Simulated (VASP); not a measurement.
# NiO (Fm-3m) in VASP: further runs, part 2 of 2

VASP 6.6.1.

**3. Single point, LDA+U, collinear spin, zero start**

Input file INCAR:

```
  ALGO = Normal
  EDIFF = 1E-6
  ENCUT = 700
  GGA_COMPAT = F
  ISIF = 2
  ISMEAR = 0
  ISPIN = 2
  LASPH = T
  LCHARG = F
  LDAU = T
  LDAUJ = 0.9 0
  LDAUL = 2 -1
  LDAUPRINT = 1
  LDAUTYPE = 1
  LDAUU = 5 0
  LMAXMIX = 4
  LORBIT = 11
  LREAL = F
  LWAVE = F
  MAGMOM = 0 0 0 0
  NBANDS = 36
  NELM = 200
  NUPDOWN = 0.0
  PREC = Accurate
  SIGMA = 0.05
```

Input file KPOINTS:

```
k-points
0
Gamma
  8 8 8
```

Input file POSCAR:

```
NiO
1.0
    0.0000000000      2.0913095100      2.0913095100
    2.0913095100      0.0000000000      2.0913095100
    4.1826190200      4.1826190200      0.0000000000
Ni O
2 2
Direct
    0.0000000000      0.0000000000      0.0000000000
    0.0000000000      0.0000000000      0.5000000000
    0.5000000000      0.5000000000      0.2500000000
    0.5000000000      0.5000000000      0.7500000000
```

Potentials or basis: VASP PAW LDA potentials, release 64 (Ni_sv_GW, O).

Launch:

```
$ cat potpaw_LDA.64/Ni_sv_GW/POTCAR potpaw_LDA.64/O/POTCAR > POTCAR
$ mpirun -np 1 vasp_std > vasp.out
```

OUTCAR:

```text
EDIFF = 1E-6
   ENCUT = 700
   ISIF = 2
   ISMEAR = 0
   ISPIN = 2
   LASPH = T
   LORBIT = 11
   LREAL = F
   NELM = 200
   NUPDOWN = 0.0
   PREC = Accurate

 ion  position               nearest neighbor table
   1  0.000  0.000  0.000-   4 2.09   3 2.09   4 2.09   3 2.09   4 2.09   3 2.09
   2  0.000  0.000  0.500-   3 2.09   3 2.09   4 2.09   3 2.09   4 2.09   4 2.09
   3  0.500  0.500  0.250-   1 2.09   1 2.09   2 2.09   1 2.09   2 2.09   2 2.09
   4  0.500  0.500  0.750-   2 2.09   1 2.09   2 2.09   1 2.09   2 2.09   1 2.09

  LATTYP: Found a trigonal (rhomboedric) cell.
 ALAT       =     5.1226411937
 COS(alpha) =     0.8333333333

  Lattice vectors:

 A1 = (   4.1826190200,   2.0913095100,  -2.0913095100)
 A2 = (   2.0913095100,   2.0913095100,  -4.1826190200)
 A3 = (   2.0913095100,   4.1826190200,  -2.0913095100)

Analysis of symmetry for initial positions (statically):
=====================================================================
 Subroutine PRICEL returns following result:

  LATTYP: Found a face centered cubic cell.
 ALAT       =     4.1826190200
[... 12 lines left out ...]
 Subroutine GETGRP returns: Found 12 space group operations
 (whereof 12 operations were pure point group operations)
 out of a pool of 12 trial point group operations.

The static configuration has the point symmetry D_3d.

Analysis of symmetry for dynamics (positions and initial velocities):
=====================================================================
 Subroutine PRICEL returns following result:

  LATTYP: Found a face centered cubic cell.
 ALAT       =     4.1826190200
[... 12 lines left out ...]
 Subroutine GETGRP returns: Found 12 space group operations
 (whereof 12 operations were pure point group operations)
 out of a pool of 12 trial point group operations.

The dynamic configuration has the point symmetry D_3d.

Analysis of structural, dynamic, and magnetic symmetry:
=====================================================================
 Subroutine PRICEL returns following result:

  LATTYP: Found a face centered cubic cell.
 ALAT       =     4.1826190200
[... 12 lines left out ...]
 Subroutine GETGRP returns: Found 12 space group operations
 (whereof 12 operations were pure point group operations)
 out of a pool of 12 trial point group operations.

The overall configuration has the point symmetry D_3d.

 Subroutine INISYM returns: Found 12 space group operations
 (whereof 12 operations are pure point group operations),
 and found     2 'primitive' translations

----------------------------------------------------------------------------------------

                                     Primitive cell
[... 167 lines left out ...]
  o =  0.9177  v =  0.4439  0.8154 -0.0001 -0.3715  0.0001  0.0000  0.0000  0.0000  0.0000  0.0000      0.0000  0.0000  0.0000  0.0000  0.0000  0.0000  0.0000  0.0000  0.0000  0.0000

atom =   2  type =  1  l = 2

 onsite density matrix

spin component  1

  0.9177  0.0000 -0.0000  0.0000 -0.0000
  0.0000  0.9177 -0.0000 -0.0000  0.0000
 -0.0000 -0.0000  0.6066 -0.0000 -0.0000
  0.0000 -0.0000 -0.0000  0.9177 -0.0000
 -0.0000  0.0000 -0.0000 -0.0000  0.6066

spin component  2

  0.9177  0.0000 -0.0000  0.0000 -0.0000
  0.0000  0.9177 -0.0000 -0.0000  0.0000
 -0.0000 -0.0000  0.6066 -0.0000 -0.0000
  0.0000 -0.0000 -0.0000  0.9177 -0.0000
 -0.0000  0.0000 -0.0000 -0.0000  0.6066

 occupancies and eigenvectors

  o =  0.6066  v =  0.0000  0.0001  0.0000 -0.0001 -1.0000  0.0000  0.0000  0.0000  0.0000  0.0000      0.0000  0.0000  0.0000  0.0000  0.0000  0.0000  0.0000  0.0000  0.0000  0.0000
  o =  0.6066  v =  0.0001  0.0001  1.0000  0.0001  0.0000  0.0000  0.0000  0.0000  0.0000  0.0000      0.0000  0.0000  0.0000  0.0000  0.0000  0.0000  0.0000  0.0000  0.0000  0.0000
  o =  0.6066  v =  0.0000  0.0000  0.0000  0.0000  0.0000  0.0000 -0.0001  0.0021  0.0001  1.0000      0.0000  0.0000  0.0000  0.0000  0.0000  0.0000  0.0000  0.0000  0.0000  0.0000
  o =  0.6066  v =  0.0000  0.0000  0.0000  0.0000  0.0000 -0.0002 -0.0001 -1.0000 -0.0001  0.0021      0.0000  0.0000  0.0000  0.0000  0.0000  0.0000  0.0000  0.0000  0.0000  0.0000
  o =  0.9177  v =  0.5774 -0.5774  0.0000 -0.5774 -0.0000  0.0000  0.0000  0.0000  0.0000  0.0000      0.0000  0.0000  0.0000  0.0000  0.0000  0.0000  0.0000  0.0000  0.0000  0.0000
  o =  0.9177  v =  0.0000  0.0000  0.0000  0.0000  0.0000  0.5774 -0.5774 -0.0000 -0.5774  0.0000      0.0000  0.0000  0.0000  0.0000  0.0000  0.0000  0.0000  0.0000  0.0000  0.0000
  o =  0.9177  v =  0.0000  0.0000  0.0000  0.0000  0.0000 -0.0788  0.6644  0.0000 -0.7432  0.0002      0.0000  0.0000  0.0000  0.0000  0.0000  0.0000  0.0000  0.0000  0.0000  0.0000
  o =  0.9177  v =  0.0000  0.0000  0.0000  0.0000  0.0000  0.8127  0.4746 -0.0002  0.3381  0.0000      0.0000  0.0000  0.0000  0.0000  0.0000  0.0000  0.0000  0.0000  0.0000  0.0000
  o =  0.9177  v =  0.0000 -0.7071 -0.0000  0.7071 -0.0002  0.0000  0.0000  0.0000  0.0000  0.0000      0.0000  0.0000  0.0000  0.0000  0.0000  0.0000  0.0000  0.0000  0.0000  0.0000
  o =  0.9177  v =  0.8165  0.4082 -0.0002  0.4082  0.0000  0.0000  0.0000  0.0000  0.0000  0.0000      0.0000  0.0000  0.0000  0.0000  0.0000  0.0000  0.0000  0.0000  0.0000  0.0000

 number of electron      47.9999997 magnetization      -0.0000000

 Free energy of the ion-electron system (eV)
  ---------------------------------------------------
  ext. energy  EPLUGINS =         0.00000000
  ---------------------------------------------------
  free energy    TOTEN  =       -22.35902960 eV

  energy without entropy =      -22.35209269  energy(sigma->0) =      -22.35556115

 E-fermi :   6.4435     XC(G=0): -13.5372

 val. band max:        6.4422412269   @ k =  -0.1250   0.3750   0.1250
 cond. band min:       6.4437487980   @ k =  -0.2500  -0.3750   0.1250
 fundamental gap:      0.0015075711
 Fermi energy:         6.4435462998

 spin component 1

 k-point     1 :       0.0000    0.0000    0.0000
  band No.  band energies     occupation
      1     -94.9641      1.00000
      2     -94.9617      1.00000
      3     -56.0234      1.00000
      4     -55.9941      1.00000
      5     -55.9941      1.00000
      6     -55.9890      1.00000
[... 1865 lines left out ...]
     35      23.1037      0.00000
     36      28.1321      0.00000

 [... further k-points ...]

------------------------ aborting loop because EDIFF is reached ----------------------------------------

  FORCE on cell =-STRESS in cart. coord.  units (eV):
  Direction    XX          YY          ZZ          XY          YZ          ZX
  --------------------------------------------------------------------------------------
  -------------------------------------------------------------------------------------
  Total       -5.0381741     -5.0381741     -5.0381741     -0.0041183      0.0041183      0.0041183
  in kB     -220.6321650   -220.6321650   -220.6321650     -0.1803497      0.1803497      0.1803497
  external PRESSURE =    -220.6321650 kB  Pullay stress =       0.0000000 kB

 VOLUME and BASIS-vectors are now :
 -----------------------------------------------------------------------------
  energy-cutoff  :      700.00
  volume of cell :       36.59
      direct lattice vectors                 reciprocal lattice vectors
     0.000000000  2.091309510  2.091309510    -0.239084649  0.239084649  0.239084649
     2.091309510  0.000000000  2.091309510     0.239084649 -0.239084649  0.239084649
     4.182619020  4.182619020  0.000000000     0.119542324  0.119542324 -0.119542324

 POSITION                                       TOTAL-FORCE (eV/Angst)
 -----------------------------------------------------------------------------------
      0.00000      0.00000      0.00000         0.000000      0.000000      0.000000
      2.09131      2.09131      0.00000        -0.000000     -0.000000      0.000000
      2.09131      2.09131      2.09131         0.000000      0.000000     -0.000000
      4.18262      4.18262      2.09131         0.000000      0.000000     -0.000000
 -----------------------------------------------------------------------------------
    total drift:                                0.000000      0.000000      0.000000

  FREE ENERGIE OF THE ION-ELECTRON SYSTEM (eV)
  ---------------------------------------------------
  free  energy   TOTEN  =       -22.3590296004 eV

  energy  without entropy=      -22.3520926913  energy(sigma->0) =      -22.35556115

 total charge

# of ion       s       p       d       f       tot
--------------------------------------------------
    1        2.145   6.199   7.903   0.009  16.256
    2        2.145   6.199   7.903   0.009  16.256
    3        1.558   3.339   0.000   0.000   4.897
    4        1.558   3.339   0.000   0.000   4.897
--------------------------------------------------
tot          7.407  19.075  15.806   0.018  42.306

 magnetization (x)

# of ion       s       p       d       f       tot
--------------------------------------------------
    1       -0.000   0.000  -0.000  -0.000   0.000
    2       -0.000   0.000  -0.000  -0.000   0.000
    3        0.000   0.000   0.000   0.000   0.000
    4        0.000   0.000   0.000   0.000   0.000
--------------------------------------------------
tot          0.000   0.000  -0.000  -0.000   0.000
```

It took 5.9 min on 1 thread of Intel Xeon Platinum 8259CL at 2.50GHz (Skylake/Cascade Lake), shared host; peak memory 0.33 GiB.

What came out:

```yaml
Free_energy: -22.3590 eV
Pressure: -22.1 GPa
Net_moment: 0.00 μB per cell
Valence_electrons_inside_the_program's_atomic_spheres: Ni 16.26; O 4.90
```

Eigenvalues of the final occupation matrices:
```tsv
site	spin	trace	eigenvalues
site 1 d	1	3.97	0.61 0.61 0.92 0.92 0.92
site 1 d	2	3.97	0.61 0.61 0.92 0.92 0.92
site 2 d	1	3.97	0.61 0.61 0.92 0.92 0.92
site 2 d	2	3.97	0.61 0.61 0.92 0.92 0.92
```

Caveat: the cell stands under tension; the total moment is fixed, so each spin has its own Fermi level.
